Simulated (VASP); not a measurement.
Wanted: the native input for a VASP 6.6.1 run.

```
Task                   : single point
Functional             : PBEsol
Dispersion             : D4
Potentials or basis    : VASP PAW PBE potentials, release 64 (Zr_sv)
Cutoff                 : 500 eV
k mesh                 : 15 × 15 × 8
Occupations            : gaussian, width 0.1 eV
Spin                   : no spin polarisation
Dipole correction      : no
Further INCAR settings : ALGO = Normal; EDIFF = 1e-06; NBANDS = 19
```

The structure of Zr lies in POSCAR:

```
Zr
1.0
    3.1732991041      0.0000000000      0.0000000000
   -1.5866495520      2.7481576379      0.0000000000
    0.0000000000      0.0000000000      5.1073712557
Zr
2
Direct
    0.3333333333      0.6666666667      0.2500000000
    0.6666666667      0.3333333333      0.7500000000
```

These files were run (other wordings do the same):

INCAR

```
SYSTEM = Zr
ALGO = Normal
EDIFF = 1E-6
ENCUT = 500
GGA = PS
GGA_COMPAT = .FALSE.
ISIF = 2
ISMEAR = 0
IVDW = 13
LASPH = .TRUE.
LCHARG = .TRUE.
LELF = .TRUE.
LREAL = .FALSE.
LVHAR = .TRUE.
LWAVE = .FALSE.
NBANDS = 19
NELM = 120
PREC = Accurate
SIGMA = 0.1
```

KPOINTS

```
k-points
0
G
  15 15 8
  0 0 0
```

Potentials or basis: VASP PAW PBE potentials, release 64 (Zr_sv).

Run with:

```console
$ cat potpaw_PBE.64/Zr_sv/POTCAR > POTCAR
$ mpirun -np 1 vasp_std > vasp.out
```

Results of the run:

- Pressure: 0.0 GPa
- Band gap on the k mesh: zero (bands 12 and 13 overlap by 1.33 eV)
- Dispersion energy per atom: -0.125 eV

Caveat: the PAW data sets were made with another functional, which shifts forces and pressure a little.

It took 68 s on 1 thread of Intel(R) Xeon(R) Processor (Emerald Rapids), with other jobs on the host, peak memory 0.22 GiB.
